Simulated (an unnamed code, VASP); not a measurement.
One calculation of As, two programs

```
As
1.0
     3.61440    0.00000    0.00000
    -1.80720    3.13016    0.00000
     0.00000    0.00000   10.63998
As
4
Direct
  0.00000 0.00000 0.93726
  0.00000 0.00000 0.43726
  0.33333 0.66667 0.06774
  0.66667 0.33333 0.56774
```

Alike in both runs: task relaxation of cell and atoms; functional PBE; k mesh 9 × 9 × 4; occupations gaussian, width 0.02 eV; no spin polarisation.

|  | VASP | unnamed code |
| --- | --- | --- |
| version | VASP 6.6.1 | unnamed code |
| potentials or method | VASP PAW PBE potentials, release 64 (As) | scalar-relativistic, plane waves, PAW |
| plane-wave cutoff (eV) | 600 | 420 |
| valence electrons in the cell | 20 | 60 |

|  | VASP | unnamed code | unnamed code less VASP |
| --- | --- | --- | --- |
| gap on the k mesh at the Fermi level, each at its own relaxed structure (eV) | 0.68 | 0.69 | +0.010 |
| relaxed volume (Å³/atom) | 30.19 | 30.09 | -0.098 |
| relaxed length of the cell vector where the two differ most in proportion (Å) | 10.655 | 10.640 | -0.0147 |

VASP's potentials hold 20 valence electrons a cell and the unnamed code's 60, so a difference there can come from the potentials and not from the codes.
